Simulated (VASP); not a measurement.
# In2O3 (F222) in VASP: single point with PBE

Aim: the single point of In2O3 with PBE.

Everything below comes from runs of VASP 6.6.1. Logs are shortened: lines on timing, memory, paths and dates and some standing lists are left out, and cuts for length are marked.

### 1 The cell of the first run

The structure is orthorhombic, space group F222 (No. 22). Conventional cell: a = 6.833 Å, b = 7.092 Å, c = 7.632 Å, α = 90.00°, β = 90.00°, γ = 90.00°. Within 3.6 Å of In (site symmetry 2) lie 10 O at 2.60 to 3.47 Å and 3 In at 2.64 to 3.54 Å. Within 2.2 Å of O (site symmetry 2) lie 1 O at 1.66 Å. Within 2.2 Å of O (site symmetry 222) lie 2 O at 1.66 Å.

The cell was generated, and may not be a known phase.

### 2 Single point, PBE, collinear spin, ferromagnetic start

Input file INCAR:

```
PREC = Accurate
ENCUT = 520
EDIFF = 1E-7
ISMEAR = 0
SIGMA = 0.1
LREAL = F
LASPH = T
NELM = 150
ALGO = Fast
ISIF = 2
LWAVE = F
LCHARG = F
ISPIN = 2
MAGMOM = 0 0 1 1 1
LORBIT = 11
GGA = PE
NBANDS = 34
```

Input file KPOINTS:

```
Automatic mesh
0
Gamma
  4 4 4
```

Input file POSCAR:

```
In2O3
1.0
    0.0000000000      3.5462167900      3.8160729900
    3.4163034200      0.0000000000      3.8160729900
    3.4163034200      3.5462167900      0.0000000000
In O
2 3
Direct
    0.4358724500      0.0641275500      0.4358724500
    0.0641275500      0.4358724500      0.0641275500
    0.7344899100      0.2655100900      0.7344899100
    0.2655100900      0.7344899100      0.2655100900
    0.5000000000      0.5000000000      0.5000000000
```

Potentials or basis: VASP PAW PBE potentials, release 64 (In_d, O).

Command:

```sh
$ cat potpaw_PBE.64/In_d/POTCAR potpaw_PBE.64/O/POTCAR > POTCAR
$ mpirun -np 1 vasp_std > vasp.out
```

OUTCAR:

```text
PREC = Accurate
   ENCUT = 520
   EDIFF = 1E-7
   ISMEAR = 0
   LREAL = F
   LASPH = T
   NELM = 150
   ISIF = 2
   ISPIN = 2
   LORBIT = 11
   GGA = PE

 ion  position               nearest neighbor table
   1  0.436  0.064  0.436-   5 2.60   5 2.60   2 2.64   4 2.83   4 2.83   3 2.93   3 2.93   2 3.54
                             2 3.54   2 3.92   2 3.92
   2  0.064  0.436  0.064-   5 2.60   5 2.60   1 2.64   3 2.83   3 2.83   4 2.93   4 2.93   1 3.54
                             1 3.54   1 3.92   1 3.92
   3  0.734  0.266  0.734-   5 1.66   2 2.83   2 2.83   1 2.93   1 2.93
   4  0.266  0.734  0.266-   5 1.66   1 2.83   1 2.83   2 2.93   2 2.93
   5  0.500  0.500  0.500-   3 1.66   4 1.66   2 2.60   1 2.60   2 2.60   1 2.60

  LATTYP: Found a face centered orthorhombic cell.
 ALAT       =     6.8326068400
 B/A-ratio  =     1.0380274683
 C/A-ratio  =     1.1170181687

  Lattice vectors:

 A1 = (   0.0000000000,   3.5462167900,   3.8160729900)
 A2 = (   3.4163034200,   0.0000000000,   3.8160729900)
 A3 = (   3.4163034200,   3.5462167900,   0.0000000000)

Analysis of symmetry for initial positions (statically):
=====================================================================
 Subroutine PRICEL returns:
 Original cell was already a primitive cell.

 Routine SETGRP: Setting up the symmetry group for a
 face centered orthorhombic supercell.

 Subroutine GETGRP returns: Found  4 space group operations
 (whereof  4 operations were pure point group operations)
 out of a pool of  8 trial point group operations.

The static configuration has the point symmetry D_2 .

Analysis of symmetry for dynamics (positions and initial velocities):
=====================================================================
 Subroutine PRICEL returns:
 Original cell was already a primitive cell.

 Routine SETGRP: Setting up the symmetry group for a
 face centered orthorhombic supercell.

 Subroutine GETGRP returns: Found  4 space group operations
 (whereof  4 operations were pure point group operations)
 out of a pool of  8 trial point group operations.

The dynamic configuration has the point symmetry D_2 .

Analysis of structural, dynamic, and magnetic symmetry:
=====================================================================
 Subroutine PRICEL returns:
 Original cell was already a primitive cell.

 Routine SETGRP: Setting up the symmetry group for a
 face centered orthorhombic supercell.

 Subroutine GETGRP returns: Found  4 space group operations
 (whereof  4 operations were pure point group operations)
 out of a pool of  8 trial point group operations.

The overall configuration has the point symmetry D_2 .

 Subroutine INISYM returns: Found  4 space group operations
 (whereof  4 operations are pure point group operations),
 and found     1 'primitive' translations

----------------------------------------------------------------------------------------

                                     Primitive cell

  volume of cell :      92.4631

  direct lattice vectors                    reciprocal lattice vectors
     0.000000000  3.546216790  3.816072990    -0.146357024  0.140995328  0.131024748
     3.416303420  0.000000000  3.816072990     0.146357024 -0.140995328  0.131024748
     3.416303420  3.546216790  0.000000000     0.146357024  0.140995328 -0.131024748

  length of vectors
     5.209420945  5.121869007  4.924102210     0.241800631  0.241800631  0.241800631

  position of ions in fractional coordinates (direct lattice)
     0.435872450  0.064127550  0.435872450
     0.064127550  0.435872450  0.064127550
     0.734489910  0.265510090  0.734489910
     0.265510090  0.734489910  0.265510090
     0.500000000  0.500000000  0.500000000

  ion indices of the primitive-cell ions
   primitive index   ion index
                 1           1
                 2           2
                 3           3
                 4           4
                 5           5

----------------------------------------------------------------------------------------

 KPOINTS: Automatic mesh

Automatic generation of k-mesh.
 Grid dimensions read from file:
 generate k-points for:    4    4    4

 Generating k-lattice:

  Cartesian coordinates                     Fractional coordinates (reciprocal lattice)
    -0.036589256  0.035248832  0.032756187     0.250000000 -0.000000000 -0.000000000
     0.036589256 -0.035248832  0.032756187     0.000000000  0.250000000  0.000000000
     0.036589256  0.035248832 -0.032756187     0.000000000  0.000000000  0.250000000

  Length of vectors
     0.060450158  0.060450158  0.060450158

  Shift w.r.t. Gamma in fractional coordinates (k-lattice)
     0.000000000  0.000000000  0.000000000

 Subroutine IBZKPT returns following result:
 ===========================================

 Found     18 irreducible k-points:

 Following reciprocal coordinates:
            Coordinates               Weight
  0.000000  0.000000  0.000000      1.000000
  0.250000 -0.000000 -0.000000      8.000000
  0.500000 -0.000000 -0.000000      4.000000
  0.250000  0.250000  0.000000      2.000000
  0.500000  0.250000 -0.000000      8.000000
 -0.250000  0.250000  0.000000      4.000000
[... 10 lines left out ...]
 -0.250000  0.250000  0.500000      2.000000
  0.000000  0.500000  0.500000      1.000000
   k-points           NKPTS =     18   k-points in BZ     NKDIM =     18   number of bands    NBANDS=     34
   number of dos      NEDOS =    301   number of ions     NIONS =      5
   total plane-waves  NPLWV =  64000
   dimension x,y,z NGX =    40 NGY =   40 NGZ =   40
   dimension x,y,z NGXF=    80 NGYF=   80 NGZF=   80
   ions per type =               2   3
   NGX,Y,Z   is equivalent  to a cutoff of  12.77, 12.98, 13.50 a.u.
   NGXF,Y,Z  is equivalent  to a cutoff of  25.53, 25.97, 27.01 a.u.
 SYSTEM =  unknown system
   PREC   = accura    normal or accurate (medium, high low for compatibility)
   ISTART =      0    job   : 0-new  1-cont  2-samecut
   ICHARG =      2    charge: 1-file 2-atom 10-const
   ISPIN  =      2    spin polarized calculation?
   LNONCOLLINEAR =      F non collinear calculations
   LSORBIT =      F    spin-orbit coupling
   LASPH  =      T    aspherical Exc in radial PAW
   ENCUT  =  520.0 eV  38.22 Ry    6.18 a.u.   9.69  9.52  9.16*2*pi/ulx,y,z
   NELM   =    150;   NELMIN=  2; NELMDL= -5     # of ELM steps
   EDIFF  = 0.1E-06   stopping-criterion for ELM
   LREAL  =      F    real-space projection
   EDIFFG = 0.1E-05   stopping-criterion for IOM
   NSW    =      0    number of steps for IOM
   IBRION =     -1    ionic relax: 0-MD 1-quasi-New 2-CG
   NFREE  =      0    steps in history (QN), initial steepest desc. (CG)
   ISIF   =      2    stress and relaxation
   ISYM   =      2    0-nonsym 1-usesym 2-fastsym
   POTIM  = 0.5000    time-step for ionic-motion
   TEBEG  =    0.0;   TEEND  =   0.0 temperature during run
   PSTRESS=    0.0 pullay stress
   NELECT =      44.0000    total number of electrons
   NUPDOWN=      -1.0000    fix difference up-down
   EMIN   =  10.00;   EMAX   =-10.00  energy-range for DOS
   EFERMI =   0.00;   METHOD = LEGACY
   ISMEAR =     0;   SIGMA  =   0.10  broadening in eV -4-tet -1-fermi 0-gaus
   EFERMI_NEDOS =   21; number of points for ismear=-14 and -15
   IALGO  =     68    algorithm
   IMIX   =      4    mixing-type and parameters
     AMIX     =   0.40;   BMIX     =  1.00
     AMIX_MAG =   1.60;   BMIX_MAG =  1.00
  volume/ion in A,a.u.               =      18.49       124.79
  Fermi-wavevector in a.u.,A,eV,Ry     =   1.278114  2.415285 22.226143  1.633575
  Thomas-Fermi vector in A             =   2.410675
   LORBIT       =     11    0 simple, 1 ext, 2 COOP (PROOUT), +10 PAW based schemes
   GGA     = PE    functional components
   LHFCALC =     F    Hartree Fock is set to
   AEXX    =    0.0000 exact exchange contribution
   IVDW    =     0    specifies the selected vdW correction
   LEPSILON=     F    determine dielectric tensor
   LRPA    =     F    only Hartree local field effects (RPA)
 spin polarized calculation
 RMM-DIIS sequential band-by-band and
 Gauss-broadening in eV      SIGMA  =   0.10
  energy-cutoff  :      520.00
  volume of cell :       92.46
 maximum number of plane-waves:      2518
 NGX is ok and might be reduce to    40
   NGX = 19   NGY = 19   NGZ = 19

 number of electron      44.0000000 magnetization       3.0000000

 number of electron      43.9999993 magnetization      -1.0116813

 Free energy of the ion-electron system (eV)
  ---------------------------------------------------
  ext. energy  EPLUGINS =         0.00000000
  ---------------------------------------------------
  free energy    TOTEN  =       -18.19601689 eV

  energy without entropy =      -18.18063462  energy(sigma->0) =      -18.18832575

 E-fermi :   3.4558     XC(G=0):  -9.4552

 val. band max:        3.3949900911   @ k =   0.2500   0.0000   0.2500
 cond. band min:       3.4582271030   @ k =  -0.2500   0.5000   0.2500
 fundamental gap:      0.0632370119
 Fermi energy:         3.4558452084

 spin component 1

 k-point     1 :       0.0000    0.0000    0.0000
  band No.  band energies     occupation
      1     -16.6326      1.00000
      2     -13.2243      1.00000
      3     -11.2111      1.00000
      4     -10.9264      1.00000
      5     -10.8055      1.00000
      6     -10.7667      1.00000
[... 26 lines left out ...]
     33      14.5893      0.00000
     34      15.0529      0.00000

 k-point     2 :       0.2500   -0.0000   -0.0000
  band No.  band energies     occupation
      1     -16.6006      1.00000
      2     -13.2780      1.00000
      3     -11.1731      1.00000
      4     -10.9346      1.00000
      5     -10.7862      1.00000
      6     -10.6849      1.00000
[... 26 lines left out ...]
     33      15.1294      0.00000
     34      15.7203      0.00000
[... 553 lines left out ...]
     33      15.3883      0.00000
     34      16.6262      0.00000

 k-point    18 :       0.0000    0.5000    0.5000
  band No.  band energies     occupation
      1     -16.5270      1.00000
      2     -13.3466      1.00000
      3     -11.1201      1.00000
      4     -10.9962      1.00000
      5     -10.6811      1.00000
      6     -10.5939      1.00000
[... 26 lines left out ...]
     33      16.1815      0.00000
     34      16.2999      0.00000
 Fermi energy:         3.4558452084

 spin component 2

 k-point     1 :       0.0000    0.0000    0.0000
  band No.  band energies     occupation
      1     -16.9181      1.00000
      2     -14.0375      1.00000
      3     -11.5432      1.00000
      4     -11.0824      1.00000
      5     -10.8125      1.00000
      6     -10.7739      1.00000
[... 26 lines left out ...]
     33      14.5780      0.00000
     34      14.9376      0.00000

 k-point     2 :       0.2500   -0.0000   -0.0000
  band No.  band energies     occupation
      1     -16.8856      1.00000
      2     -14.0846      1.00000
      3     -11.4787      1.00000
      4     -11.0896      1.00000
      5     -10.7970      1.00000
      6     -10.7353      1.00000
[... 26 lines left out ...]
     33      15.0530      0.00000
     34      15.6973      0.00000
[... 553 lines left out ...]
     33      15.3729      0.00000
     34      16.6690      0.00000

 k-point    18 :       0.0000    0.5000    0.5000
  band No.  band energies     occupation
      1     -16.8138      1.00000
      2     -14.1427      1.00000
      3     -11.4047      1.00000
      4     -11.1334      1.00000
      5     -10.7051      1.00000
      6     -10.6753      1.00000
[... 26 lines left out ...]
     33      16.1785      0.00000
     34      16.2465      0.00000

------------------------ aborting loop because EDIFF is reached ----------------------------------------

  FORCE on cell =-STRESS in cart. coord.  units (eV):
  Direction    XX          YY          ZZ          XY          YZ          ZX
  --------------------------------------------------------------------------------------
  -------------------------------------------------------------------------------------
  Total       -2.6537465      6.1605622     -5.1466682      0.0000000      0.0000000      0.0000000
  in kB      -45.9834585    106.7486876    -89.1801846      0.0000000      0.0000000      0.0000000
  external PRESSURE =      -9.4716519 kB  Pullay stress =       0.0000000 kB

 VOLUME and BASIS-vectors are now :
 -----------------------------------------------------------------------------
  energy-cutoff  :      520.00
  volume of cell :       92.46
      direct lattice vectors                 reciprocal lattice vectors
     0.000000000  3.546216790  3.816072990    -0.146357024  0.140995328  0.131024748
     3.416303420  0.000000000  3.816072990     0.146357024 -0.140995328  0.131024748
     3.416303420  3.546216790  0.000000000     0.146357024  0.140995328 -0.131024748

 POSITION                                       TOTAL-FORCE (eV/Angst)
 -----------------------------------------------------------------------------------
      1.70815      3.09140      1.90804         0.000000      1.665032      0.000000
      1.70815      0.45482      1.90804         0.000000     -1.665032      0.000000
      3.41630      5.20932      3.81607         0.000000      2.246451     -0.000000
      3.41630      1.88311      3.81607         0.000000     -2.246451     -0.000000
      3.41630      3.54622      3.81607         0.000000      0.000000      0.000000
 -----------------------------------------------------------------------------------
    total drift:                                0.000000      0.000000      0.000000

  FREE ENERGIE OF THE ION-ELECTRON SYSTEM (eV)
  ---------------------------------------------------
  free  energy   TOTEN  =       -18.1960168883 eV

  energy  without entropy=      -18.1806346168  energy(sigma->0) =      -18.18832575

 total charge

# of ion       s       p       d       tot
------------------------------------------
    1        1.045   0.268   9.878  11.191
    2        1.045   0.268   9.878  11.191
    3        1.609   3.153   0.000   4.762
    4        1.609   3.153   0.000   4.762
    5        1.634   3.141   0.000   4.775
--------------------------------------------------
tot          6.941   9.984  19.755  36.680

 magnetization (x)

# of ion       s       p       d       tot
------------------------------------------
    1       -0.028   0.011  -0.000  -0.017
    2       -0.028   0.011  -0.000  -0.017
    3       -0.004  -0.431   0.000  -0.435
    4       -0.004  -0.431   0.000  -0.435
    5       -0.030   0.045   0.000   0.015
--------------------------------------------------
tot         -0.094  -0.795  -0.000  -0.889
```

It took 5.9 min on 1 thread of Oxide Virtual Turin-like, shared host; peak memory 0.29 GiB.

What came out:

* Free energy: -18.1960 eV
* Pressure: -0.9 GPa
* Largest force: 2.246 eV/Å
* Net moment: -1.01 μB per cell
* Site moments: In -0.02; O -0.43, +0.01 (each value once) μB
* Valence electrons inside the program's atomic spheres: In 11.19; O 4.76, 4.78 (each value once)

Forces in eV/Å, atoms in the order of the input:
```
In   0.000  1.665  0.000
In   0.000 -1.665  0.000
O    0.000  2.246  0.000
O    0.000 -2.246  0.000
O    0.000  0.000  0.000
```

Levels at points of the mesh, in eV from the Fermi level:
Spin up:
| k point | band 17 | band 18 | band 19 | band 20 | band 21 | band 22 | band 23 | band 24 | band 25 | band 26 |
| --- | --- | --- | --- | --- | --- | --- | --- | --- | --- | --- |
| (0.00, 0.00, 0.00) | -4.32 | -2.04 | -1.97 | -0.53 | -0.15 | 0.04 | 0.04 | 1.95 | 3.78 | 4.65 |
| (0.50, 0.00, 0.00) | -3.90 | -1.83 | -0.88 | -0.68 | -0.43 | -0.19 | 0.18 | 2.70 | 3.89 | 4.23 |
| (0.50, 0.50, 0.00) | -2.98 | -1.30 | -1.14 | -1.03 | -0.73 | 0.24 | 1.27 | 2.51 | 3.25 | 3.33 |
| (0.50, 0.00, 0.50) | -3.64 | -3.07 | -1.45 | -1.07 | -0.59 | -0.42 | 0.54 | 1.45 | 3.32 | 4.80 |
| (0.00, 0.50, 0.50) | -3.22 | -1.39 | -1.11 | -0.91 | -0.81 | 0.30 | 0.89 | 1.63 | 3.23 | 4.16 |
Spin down:
```tsv
k point	band 18	band 19	band 20	band 21	band 22	band 23	band 24	band 25	band 26	band 27
(0.00, 0.00, 0.00)	-2.49	-2.42	-1.14	-0.91	-0.60	0.02	1.86	3.78	4.08	5.13
(0.50, 0.00, 0.00)	-2.28	-1.22	-1.17	-0.86	-0.77	-0.60	2.61	3.74	4.16	4.62
(0.50, 0.50, 0.00)	-1.93	-1.85	-1.30	-1.11	-0.25	1.12	2.13	3.08	3.25	4.01
(0.50, 0.00, 0.50)	-3.22	-1.96	-1.60	-0.90	-0.76	-0.63	1.40	3.18	4.20	4.67
(0.00, 0.50, 0.50)	-1.96	-1.79	-1.42	-1.00	-0.18	0.71	1.33	3.03	3.95	3.98
```

Caveat: the k points lie up to 0.38 Å⁻¹ apart; spin-orbit coupling is left out, which moves the levels of the heavy elements; forces of over 1 eV/Å act on the atoms, so gaps and moduli don't describe the material at rest.
